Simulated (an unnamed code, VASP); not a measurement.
## Two plane-wave programs on Ta

Contents of POSCAR:

```
Ta
1.0
   -1.6555579557      1.6555579557      1.6555579557
    1.6555579557     -1.6555579557      1.6555579557
    1.6555579557      1.6555579557     -1.6555579557
Ta
1
Direct
    0.0000000000      0.0000000000      0.0000000000
```

The input INCAR.step1:

```
SYSTEM = Ta
PREC = Accurate
ENCUT = 520
EDIFF = 1E-5
ISMEAR = -1
SIGMA = 0.02
LREAL = .False.
LASPH = .True.
NELM = 80
ALGO = Normal
ISIF = 2
LWAVE = .True.
LCHARG = .False.
NBANDS = 12
GGA = PE
```

INCAR.step2

```
SYSTEM = Ta
PREC = Accurate
ENCUT = 520
EDIFF = 1E-7
ISMEAR = -1
SIGMA = 0.02
LREAL = .False.
LASPH = .True.
NELM = 80
ALGO = Normal
ISIF = 2
LWAVE = .False.
LCHARG = .False.
GGA = PE
LHFCALC = .True.
HFSCREEN = 0.2079
PRECFOCK = Normal
NBANDS = 12
ISTART = 1
```

The input KPOINTS:

```
Automatic mesh
0
Gamma
  8 8 8
  0 0 0
```

Input for the unnamed code:

```yaml
crystal:
  lattice:
    - [-1.6555579557, 1.6555579557, 1.6555579557]
    - [1.6555579557, -1.6555579557, 1.6555579557]
    - [1.6555579557, 1.6555579557, -1.6555579557]
  atoms:
    - { symbol: Ta, position: [0.0, 0.0, 0.0] }
kpoints:
  mp_grid: { grid: [8, 8, 8] }
hamiltonian:
  xc: hse06
scf:
  occupations: { method: fermi_dirac, width: 0.02 }
  n_extra_bands: 4
output:
  forces: true
  stress: true
  eigenvalues: true
  write_density: true
  write_potential: true
  elf: true
  volumetric_format: npy
```

Alike in both runs: task single point; functional HSE06; k mesh 8 × 8 × 8; occupations fermi-dirac, width 0.02 eV; no spin polarisation.

|  | VASP | unnamed code |
| --- | --- | --- |
| version | VASP 6.6.1 | unnamed code |
| potentials or method | VASP PAW PBE potentials, release 64 (Ta_pv) | plane waves, PAW |
| plane-wave cutoff (eV) | 520 | 420 |
| valence electrons in the cell | 11 | 13 |

|  | VASP | unnamed code | unnamed code less VASP |
| --- | --- | --- | --- |
| pressure (GPa) | -4.9 | -3.7 | +1.24 |

VASP's potentials hold 11 valence electrons a cell and the unnamed code's 13, so a difference there can come from the potentials and not from the codes. The unnamed code's warnings: filled band counts differ across k points, stress exchange threshold loose, stress scf threshold loose.

Spin-orbit coupling is off throughout.

Time and hardware:

|  | unnamed code | VASP |
| --- | --- | --- |
| wall time | 14 s | not given |
| run on | 1 thread | 1 core |
| processor | not recorded | Intel Xeon 8259CL |
| launch command | `dft run input.yaml --threads 1 --pin off --max-ram 2304MiB --backend cpu --events-out ev --progress --plain --runs-dir out` | `mpirun -np 1 vasp_std > vasp.out` |

Each run was timed once on a shared host, so it is rough. A time includes anything else that the run computed. The unnamed code was a development build. These times show the scale of the cost.
